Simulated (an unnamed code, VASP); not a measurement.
**Ag in VASP and in the unnamed code**

```
Ag
1.0
     2.90370    0.00000    0.00000
    -1.45185    2.51467    0.00000
     0.00000    0.00000    5.03272
Ag
2
Direct
  0.33333 0.66667 0.25000
  0.66667 0.33333 0.75000
```

Change from the starting cell: strain +0.0600 x Voigt [0, 0, 1, 0, 0, 0], atoms carried along.

Alike in both runs: task single point; functional r2SCAN; k mesh 24 × 24 × 14; occupations gaussian, width 0.15 eV; no spin polarisation.

|  | VASP | unnamed code |
| --- | --- | --- |
| version | VASP 6.6.1 | unnamed code |
| potentials or method | VASP PAW PBE potentials, release 64 (Ag) | scalar-relativistic, plane waves, PAW |
| plane-wave cutoff (eV) | 520 | 500 |
| valence electrons in the cell | 22 | 38 |

The unnamed code gave:

* gap on the k mesh at the Fermi level (eV): none
* pressure (GPa): -4.8
* traceless stress, the component that is largest in VASP (GPa): -2.66

Task: What did VASP give for the same quantities?

Result: gap on the k mesh at the Fermi level (eV): none; pressure (GPa): -4.7; traceless stress, the component that is largest in VASP (GPa): -2.70.

VASP's potentials were made for PBE, not for r2SCAN. A gap of «none» marks a metal or a gap that the smearing closes. The functional is the same, so the differences come from potentials, cutoffs and numerics. VASP's potentials hold 22 valence electrons a cell and the unnamed code's 38, so a difference there can come from the potentials and not from the codes.

How long it took:

|  | VASP | unnamed code |
| --- | --- | --- |
| wall time | not given | 23 s |
| run on | 1 core | 1 thread |
| processor | Intel Xeon Platinum 8488C (Sapphire Rapids) | Intel Xeon Platinum 8488C (Sapphire Rapids) |
| launch command | `mpirun -np 1 vasp_std > vasp.out` | `dft run input.yaml --threads 1 --pin off --max-ram 2560MiB --backend cpu --events-out ev --progress --plain --runs-dir out` |

Each run was timed once on a host shared with other jobs, which can slow it. A time includes anything else that the run computed. The unnamed code was a development build.
